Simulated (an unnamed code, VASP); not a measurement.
WC in VASP and in the unnamed code

The input INCAR:

```
SYSTEM = WC
PREC = Accurate ; ENCUT = 600
EDIFF = 1E-6 ; ISMEAR = 0
SIGMA = 0.1 ; LREAL = .False.
LASPH = .True. ; NELM = 100
ALGO = Normal ; ISIF = 3
LWAVE = .False. ; LCHARG = .False.
GGA = PE ; IBRION = 2
NSW = 90 ; EDIFFG = -0.04
```

Contents of KPOINTS:

```
Automatic mesh
0
Gamma
  6 6 2
  0 0 0
```

Contents of POSCAR:

```
WC
1.0
    3.3438990000      0.0000000000      0.0000000000
   -1.6719495000      2.8959014800      0.0000000000
    0.0000000000      0.0000000000     12.8147802400
W C
4 4
Direct
    0.6666666700      0.3333333300      0.8771510100
    0.3333333300      0.6666666700      0.1228489900
    0.3333333300      0.6666666700      0.3771510100
    0.6666666700      0.3333333300      0.6228489900
    0.0000000000      0.0000000000      0.0000000000
    0.0000000000      0.0000000000      0.5000000000
    0.6666666700      0.3333333300      0.2500000000
    0.3333333300      0.6666666700      0.7500000000
```

Input for the unnamed code:

```yaml
crystal:
  lattice:
    - [3.343899, 0.0, 0.0]
    - [-1.6719495, 2.89590148, 0.0]
    - [0.0, 0.0, 12.81478024]
  atoms:
    - { symbol: W, position: [0.66666667, 0.33333333, 0.87715101] }
    - { symbol: W, position: [0.33333333, 0.66666667, 0.12284899] }
    - { symbol: W, position: [0.33333333, 0.66666667, 0.37715101] }
    - { symbol: W, position: [0.66666667, 0.33333333, 0.62284899] }
    - { symbol: C, position: [0.0, 0.0, 0.0] }
    - { symbol: C, position: [0.0, 0.0, 0.5] }
    - { symbol: C, position: [0.66666667, 0.33333333, 0.25] }
    - { symbol: C, position: [0.33333333, 0.66666667, 0.75] }
basis:
  ecutwfc: 420
kpoints:
  mp_grid: { grid: [6, 6, 2] }
hamiltonian:
  xc: pbe
scf:
  occupations: { method: gaussian, width: 0.1 }
  lower_state_search: "off"
output:
  forces: true
  stress: true
  eigenvalues: true
relax:
  adjacent_minimum: "off"
  f_tol: 0.04
  max_steps: 70
  cell: { stress_tol: 0.4 }
```

Alike in both runs: task relaxation of cell and atoms; functional PBE; k mesh 6 × 6 × 2; occupations gaussian, width 0.1 eV; no spin polarisation.

```csv
,VASP,unnamed code
version,VASP 6.6.1,unnamed code
potentials or method,"VASP PAW PBE potentials, release 64 (W_sv, C), cutoff 600 eV","scalar-relativistic, plane waves, PAW"
valence electrons in the cell,72,72
```

```tsv
	VASP	unnamed code	unnamed code less VASP
gap on the k mesh at the Fermi level, each at its own relaxed structure (eV)	none	none	-
relaxed volume (Å³/atom)	10.60	10.58	-0.019
relaxed cell length with the largest relative difference (Å)	11.079	11.059	-0.0203
```

A gap of «none» marks a metal or a gap that the smearing closes.

The k mesh is coarse, so the values compare programs but aren't converged. Spin-orbit coupling is off throughout. Noted on VASP's run: the volume moved by over 15 %.

How long it took:

- unnamed code: 75 s of wall time on 1 thread of an Intel Xeon at 2.5 GHz (Skylake/Cascade Lake), started by `dft run input.yaml --threads 1 --pin off --max-ram 2560MiB --backend cpu --events-out ev --progress --plain --runs-dir out`.

Each run was timed once on a shared host, so it is rough. The unnamed code's time covers its whole relaxation, of 7 steps. The unnamed code was a development build.
